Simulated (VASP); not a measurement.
A run of VASP 6.6.1 is set up as follows.

INCAR

```
ALGO = Normal
EDIFF = 1E-7
ENCUT = 520
GGA = PE
ISIF = 2
ISMEAR = -1
LASPH = True
LCHARG = False
LREAL = False
LWAVE = False
NBANDS = 18
NELM = 60
PREC = Accurate
SIGMA = 0.06122561905347299
```

The input KPOINTS:

```
k-points
0
Gamma
  13 13 13
```

POSCAR

```
Fe2O
1.0
    0.0000000000      2.3994874044      2.3994874044
    2.3994874044      0.0000000000      2.3994874044
    2.3994874044      2.3994874044      0.0000000000
Fe O
2 1
Direct
    0.2500000000      0.2500000000      0.2500000000
    0.7500000000      0.7500000000      0.7500000000
    0.0000000000      0.0000000000      0.0000000000
```

Potentials or basis: VASP PAW PBE potentials, release 64 (Fe, O).

Run with:

```bash
$ cat potpaw_PBE.64/Fe/POTCAR potpaw_PBE.64/O/POTCAR > POTCAR
$ mpirun -np 1 vasp_std > vasp.out
```

(1) Estimate the band gap on the k mesh.

(2) Estimate the pressure.

Results:

(1) zero (band 11 reaches 8.25 eV, above the bottom of band 12 at 7.12 eV).

(2) 15.1 GPa.

Caveat: the run has no spin polarisation.

The PBE single point behind this (3 atoms in its input) needed 42 s on one MPI rank of Intel Xeon 6975P-C. The host was shared with other jobs.
